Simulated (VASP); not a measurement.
# HfO2 (r.bp) (Fm-3m) in VASP: single point with PBE

Aim: the single point of HfO2 (r.bp) with PBE.

Everything below comes from runs of VASP 6.6.1. Logs are shortened: lines on timing, memory, paths and dates and some standing lists are left out, and cuts for length are marked.

### Step 1. The cell of the first run

It takes space group Fm-3m (No. 225, cubic). The conventional cell has a = 5.047 Å, b = 5.047 Å, c = 5.047 Å, α = 90.00°, β = 90.00°, γ = 90.00°. Within 2.9 Å of Hf (site symmetry m-3m) lie 8 O at 2.19 Å. O (site symmetry -43m) has 4 Hf at 2.19 Å and 6 O at 2.52 Å within 2.9 Å.

### Step 2. Single point, PBE

File INCAR:

```
SYSTEM = HfO2
PREC     = Accurate       ! precision mode
ENCUT    = 600            ! plane-wave cutoff, eV
EDIFF    = 1E-6           ! SCF threshold, eV
ISMEAR   = 0              ! smearing method
SIGMA    = 0.02           ! smearing width, eV
LREAL    = .FALSE.        ! projectors in reciprocal space
LASPH    = .TRUE.         ! aspherical terms in the spheres
NELM     = 120            ! most SCF steps
ALGO     = Normal         ! electronic algorithm
ISIF     = 2              ! what is computed and relaxed
LWAVE    = .FALSE.        ! write WAVECAR
LCHARG   = .FALSE.        ! write CHGCAR
GGA      = PE             ! functional
NBANDS   = 18             ! bands
GGA_COMPAT= .FALSE.
```

File KPOINTS:

```
regular mesh
0
G
  8 8 8
  0 0 0
```

File POSCAR:

```
HfO2
1.0
    0.0000000000      2.5237004612      2.5237004612
    2.5237004612      0.0000000000      2.5237004612
    2.5237004612      2.5237004612      0.0000000000
Hf O
1 2
Direct
    0.0000000000      0.0000000000      0.0000000000
    0.2500000000      0.2500000000      0.2500000000
    0.7500000000      0.7500000000      0.7500000000
```

Potentials or basis: VASP PAW PBE potentials, release 64 (Hf_pv, O).

The run is started by

```console
cat potpaw_PBE.64/Hf_pv/POTCAR potpaw_PBE.64/O/POTCAR > POTCAR
mpirun -np 1 vasp_std > vasp.out
```

OUTCAR:

```text
SYSTEM = HfO2
   PREC = Accurate
   ENCUT = 600
   EDIFF = 1E-6
   ISMEAR = 0
   LREAL = .FALSE.
   LASPH = .TRUE.
   NELM = 120
   ISIF = 2
   GGA = PE

 ion  position               nearest neighbor table
   1  0.000  0.000  0.000-   3 2.19   3 2.19   3 2.19   2 2.19   3 2.19   2 2.19   2 2.19   2 2.19

   2  0.250  0.250  0.250-   1 2.19   1 2.19   1 2.19   1 2.19
   3  0.750  0.750  0.750-   1 2.19   1 2.19   1 2.19   1 2.19

  LATTYP: Found a face centered cubic cell.
 ALAT       =     5.0474009224

  Lattice vectors:

 A1 = (   0.0000000000,   2.5237004612,   2.5237004612)
 A2 = (   2.5237004612,   0.0000000000,   2.5237004612)
 A3 = (   2.5237004612,   2.5237004612,   0.0000000000)

Analysis of symmetry for initial positions (statically):
=====================================================================
 Subroutine PRICEL returns:
 Original cell was already a primitive cell.

 Routine SETGRP: Setting up the symmetry group for a
 face centered cubic supercell.

 Subroutine GETGRP returns: Found 48 space group operations
 (whereof 48 operations were pure point group operations)
 out of a pool of 48 trial point group operations.

The static configuration has the point symmetry O_h .

Analysis of symmetry for dynamics (positions and initial velocities):
=====================================================================
 Subroutine PRICEL returns:
 Original cell was already a primitive cell.

 Routine SETGRP: Setting up the symmetry group for a
 face centered cubic supercell.

 Subroutine GETGRP returns: Found 48 space group operations
 (whereof 48 operations were pure point group operations)
 out of a pool of 48 trial point group operations.

The dynamic configuration has the point symmetry O_h .

 Subroutine INISYM returns: Found 48 space group operations
 (whereof 48 operations are pure point group operations),
 and found     1 'primitive' translations

----------------------------------------------------------------------------------------

                                     Primitive cell

  volume of cell :      32.1472

  direct lattice vectors                    reciprocal lattice vectors
     0.000000000  2.523700461  2.523700461    -0.198121769  0.198121769  0.198121769
     2.523700461  0.000000000  2.523700461     0.198121769 -0.198121769  0.198121769
     2.523700461  2.523700461  0.000000000     0.198121769  0.198121769 -0.198121769

[... 77 lines left out ...]
   ISTART =      0    job   : 0-new  1-cont  2-samecut
   ICHARG =      2    charge: 1-file 2-atom 10-const
   ISPIN  =      1    spin polarized calculation?
   LNONCOLLINEAR =      F non collinear calculations
   LSORBIT =      F    spin-orbit coupling
   LASPH  =      T    aspherical Exc in radial PAW
   ENCUT  =  600.0 eV  44.10 Ry    6.64 a.u.   7.13  7.13  7.13*2*pi/ulx,y,z
   NELM   =    120;   NELMIN=  2; NELMDL= -5     # of ELM steps
   EDIFF  = 0.1E-05   stopping-criterion for ELM
   LREAL  =      F    real-space projection
[... 7 lines left out ...]
   TEBEG  =    0.0;   TEEND  =   0.0 temperature during run
   PSTRESS=    0.0 pullay stress
   NELECT =      22.0000    total number of electrons
   NUPDOWN=      -1.0000    fix difference up-down
   EMIN   =  10.00;   EMAX   =-10.00  energy-range for DOS
   EFERMI =   0.00;   METHOD = LEGACY
   ISMEAR =     0;   SIGMA  =   0.02  broadening in eV -4-tet -1-fermi 0-gaus
   EFERMI_NEDOS =   21; number of points for ismear=-14 and -15
   IALGO  =     38    algorithm
   IMIX   =      4    mixing-type and parameters
     AMIX     =   0.40;   BMIX     =  1.00
     AMIX_MAG =   1.60;   BMIX_MAG =  1.00
  volume/ion in A,a.u.               =      10.72        72.31
  Fermi-wavevector in a.u.,A,eV,Ry     =   1.442673  2.726257 28.317881  2.081306
  Thomas-Fermi vector in A             =   2.561167
   LORBIT       =      0    0 simple, 1 ext, 2 COOP (PROOUT), +10 PAW based schemes
   GGA     = PE    functional components
   LHFCALC =     F    Hartree Fock is set to
   AEXX    =    0.0000 exact exchange contribution
   IVDW    =     0    specifies the selected vdW correction
   LEPSILON=     F    determine dielectric tensor
   LRPA    =     F    only Hartree local field effects (RPA)
 non-spin polarized calculation
 Gauss-broadening in eV      SIGMA  =   0.02
  energy-cutoff  :      600.00
  volume of cell :       32.15
 maximum number of plane-waves:      1090
 NGX is ok and might be reduce to    30
   NGX = 15   NGY = 15   NGZ = 15

 number of electron      21.9999999 magnetization

 Free energy of the ion-electron system (eV)
  ---------------------------------------------------
  ext. energy  EPLUGINS =         0.00000000
  ---------------------------------------------------
  free energy    TOTEN  =       -30.24731415 eV

  energy without entropy =      -30.24731415  energy(sigma->0) =      -30.24731415

 E-fermi :   4.5179     XC(G=0): -11.9103

 val. band max:        4.3924070242   @ k =   0.5000   0.5000   0.0000
 cond. band min:       8.2316896082   @ k =   0.5000   0.5000   0.0000
 fundamental gap:      3.8392825841
 Fermi energy:         4.5179463044

 k-point     1 :       0.0000    0.0000    0.0000
  band No.  band energies     occupation
      1     -25.2317      2.00000
      2     -25.2317      2.00000
      3     -25.2317      2.00000
      4     -14.4230      2.00000
      5     -11.3235      2.00000
      6      -1.0327      2.00000
[... 481 lines left out ...]
      5     -12.2184      2.00000
      6      -0.4997      2.00000
[... 10 lines left out ...]
     17      15.4697      0.00000
     18      17.6408      0.00000

 [... further k-points ...]

------------------------ aborting loop because EDIFF is reached ----------------------------------------

  FORCE on cell =-STRESS in cart. coord.  units (eV):
  Direction    XX          YY          ZZ          XY          YZ          ZX
  --------------------------------------------------------------------------------------
  -------------------------------------------------------------------------------------
  Total        0.7256922      0.7256922      0.7256922      0.0000000     -0.0000000      0.0000000
  in kB       36.1675918     36.1675918     36.1675918      0.0000000     -0.0000000      0.0000000
  external PRESSURE =      36.1675918 kB  Pullay stress =       0.0000000 kB

 VOLUME and BASIS-vectors are now :
 -----------------------------------------------------------------------------
  energy-cutoff  :      600.00
  volume of cell :       32.15
      direct lattice vectors                 reciprocal lattice vectors
     0.000000000  2.523700461  2.523700461    -0.198121769  0.198121769  0.198121769
     2.523700461  0.000000000  2.523700461     0.198121769 -0.198121769  0.198121769
     2.523700461  2.523700461  0.000000000     0.198121769  0.198121769 -0.198121769

 POSITION                                       TOTAL-FORCE (eV/Angst)
 -----------------------------------------------------------------------------------
      0.00000      0.00000      0.00000         0.000000      0.000000     -0.000000
      1.26185      1.26185      1.26185         0.000000      0.000000      0.000000
      3.78555      3.78555      3.78555        -0.000000     -0.000000      0.000000
 -----------------------------------------------------------------------------------
    total drift:                                0.000000     -0.000000      0.000000

  FREE ENERGIE OF THE ION-ELECTRON SYSTEM (eV)
  ---------------------------------------------------
  free  energy   TOTEN  =       -30.2473141482 eV

  energy  without entropy=      -30.2473141482  energy(sigma->0) =      -30.24731415
```

stdout:

```text
POSCAR found type information on POSCAR HfO
 POSCAR found :  2 types and       3 ions
 scaLAPACK will be used
 LDA part: xc-table for (Slater+PW92), standard interpolation
 POSCAR, INCAR and KPOINTS ok, starting setup
 FFT: planning ... GRIDC
 FFT: planning ... GRID_SOFT
 FFT: planning ... GRID
 WAVECAR not read
 entering main loop
```

Run time: 26 s. Hardware: 1 thread of AMD EPYC 7R43 (Zen 3), shared host; peak memory 0.14 GiB.

Results:

- Free energy: -30.2473 eV
- Pressure: 3.6 GPa
- Band gap on the k mesh: 3.84 eV, direct

Levels at points of the mesh, in eV from the valence-band top:
```
           k point  band 8  band 9  band 10  band 11  band 12  band 13  band 14  band 15
(0.00, 0.00, 0.00)   -5.43   -0.61    -0.61    -0.61     3.92     3.92     5.95    10.59
(0.50, 0.00, 0.00)   -3.06   -2.76    -1.85    -1.85     4.66     4.66     7.11     9.11
(0.50, 0.50, 0.00)   -3.49   -1.55    -1.55     0.00     3.84     5.58     6.76     8.28
```

Caveat: spin-orbit coupling is left out, which moves the levels of the heavy elements. A k mesh can miss the band edges.
